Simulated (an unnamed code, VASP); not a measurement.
## One calculation of Si2Mo, two programs

```xyz
6
Lattice="0.0000 3.9836 4.3651 2.2844 0.0000 4.3651 2.2844 3.9836 0.0000" Properties=species:S:1:pos:R:3 pbc="T T T"
Si    1.1422    0.6845    2.1826
Si    1.1422    3.2991    2.1826
Si    2.2844    1.3073    4.3651
Si    2.2844    6.6599    4.3651
Mo    3.4267    5.9754    6.5477
Mo    2.2844    3.9836    4.3651
```

Alike in both runs: task single point; functional r2SCAN; dispersion rVV10; k mesh 8 × 8 × 8; occupations fermi-dirac, width 0.03 eV; no spin polarisation.

|  | VASP | unnamed code |
| --- | --- | --- |
| version | VASP 6.6.1 | unnamed code |
| potentials or method | VASP PAW PBE potentials, release 64 (Si, Mo_sv) | plane waves, PAW |
| plane-wave cutoff (eV) | 550 | 500 |
| valence electrons in the cell | 44 | 44 |

```tsv
	VASP	unnamed code	unnamed code less VASP
pressure (GPa)	0.6	0.0	-0.57
rms of the force components (eV/Å)	0.014	0.009	-0.0043
```

VASP's potentials were made for PBE, not for r2SCAN. Atom by atom the forces differ by 0.004 eV/Å (rms over components).

Cost of the runs:

|  | VASP | unnamed code |
| --- | --- | --- |
| wall time | not given | 28 s |
| run on | 1 core | 2 threads |
| processor | virtual AMD Turin | Arm Neoverse V2 |
| launch command | `mpirun -np 1 vasp_std > vasp.out` | `dft run input.yaml --threads 2 --pin off --max-ram 2211MiB --backend cpu --events-out ev --progress --plain --runs-dir out` |

Each time is that of a single run on a shared host, so it is rough. A time includes anything else that the run computed. The unnamed code was a development build. These times show the scale of the cost.
